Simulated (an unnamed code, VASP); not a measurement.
Two plane-wave programs on TiC

```
Ti C
1.0
     2.53860    0.00000    0.00000
     0.00000    2.53860    0.00000
     0.00000    0.00000    3.63177
Ti C
1 1
Direct
  0.00000 0.00000 0.00000
  0.50000 0.50000 0.50000
```

Alike in both runs: task relaxation of cell and atoms; functional PBE; k mesh 7 × 7 × 5; no spin polarisation.

```csv
,VASP,unnamed code
version,VASP 6.6.1,unnamed code
potentials or method,"VASP PAW PBE potentials, release 64 (Ti_sv, C), cutoff 600 eV",PAW plane waves
occupations,"fermi-dirac, width 0.1 eV",fermi-dirac
valence electrons in the cell,16,16
```

```tsv
	VASP	unnamed code	unnamed code less VASP
gap on the k mesh at the Fermi level, each at its own relaxed structure (eV)	none	none	-
relaxed volume (Å³/atom)	9.93	9.92	-0.009
relaxed cell length with the largest relative difference (Å)	2.896	2.894	-0.0017
```

A gap of «none» marks a metal or a gap that the smearing closes.

Noted on VASP's run: the volume moved by over 15 %.

Run times:

- unnamed code: 9.8 s of wall time on 1 thread of an Arm Neoverse V1, started by `dft run input.yaml --threads 1 --pin off --max-ram 2560MiB --backend cpu --events-out ev --progress --plain --runs-dir out`.

Each time is that of a single run on a shared host, so it is rough. The unnamed code's time covers its whole relaxation, of 11 steps. The unnamed code was a development build. These times show the scale of the cost.
